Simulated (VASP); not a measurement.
Set up this calculation in VASP 6.6.1, as the native input.

```
Task                   : relaxation of cell and atoms
Functional             : PBE
Potentials or basis    : VASP PAW PBE potentials, release 64 (Nb_sv, P)
Cutoff                 : 600 eV
k mesh                 : 18 × 18 × 8
Occupations            : gaussian, width 0.1 eV
Spin                   : no spin polarisation
Dipole correction      : no
Further INCAR settings : ALGO = Fast; EDIFF = 1e-07; IBRION = 2; EDIFFG = -0.01; NSW = 100; ISIF = 3
```

The structure of NbP lies in POSCAR:

```
NbP
1.0
    3.3144581000      0.0000000000      0.0000000000
   -1.6572290000      2.8704049000      0.0000000000
    0.0000000000      0.0000000000      6.7227340000
Nb P
2 2
Direct
    0.0000000000      0.0000000000      0.0000000000
    0.0000000000      0.0000000000      0.5000000000
    0.3333333000      0.6666667000      0.2500000000
    0.6666667000      0.3333333000      0.7500000000
```

The cell was generated, and may not be a known phase.

The input as run:

INCAR

```
SYSTEM = NbP
PREC = Accurate ; ENCUT = 600
EDIFF = 1E-7 ; ISMEAR = 0
SIGMA = 0.1 ; LREAL = .FALSE.
LASPH = .TRUE. ; NELM = 80
ALGO = Fast ; ISIF = 3
LWAVE = .FALSE. ; LCHARG = .FALSE.
GGA = PE ; IBRION = 2
NSW = 100 ; EDIFFG = -0.01
```

KPOINTS

```
regular mesh
0
G
  18 18 8
  0 0 0
```

Potentials or basis: VASP PAW PBE potentials, release 64 (Nb_sv, P).

Launch:

```console
$ cat potpaw_PBE.64/Nb_sv/POTCAR potpaw_PBE.64/P/POTCAR > POTCAR
$ mpirun -np 1 vasp_std > vasp.out
```

Results of the run:

```json
{
  "Relaxed volume": "15.96 Å³/atom",
  "Relaxed cell": "a = 3.312 Å, b = 3.312 Å, c = 6.718 Å, α = 90.00°, β = 90.00°, γ = 120.00°",
  "Space group after relaxing (to 0.1 Å)": "P6_3/mmc (No. 194)",
  "Energy gained by relaxing": "0.0 meV/atom",
  "Ionic steps": "3",
  "Pressure after relaxing": "0.0 GPa",
  "Band gap on the k mesh": "zero (bands 18 and 19 overlap by 0.52 eV)"
}
```

Run time: 57 min on 1 thread of Oxide Virtual Turin-like Processor (shared host), peak memory 0.39 GiB.
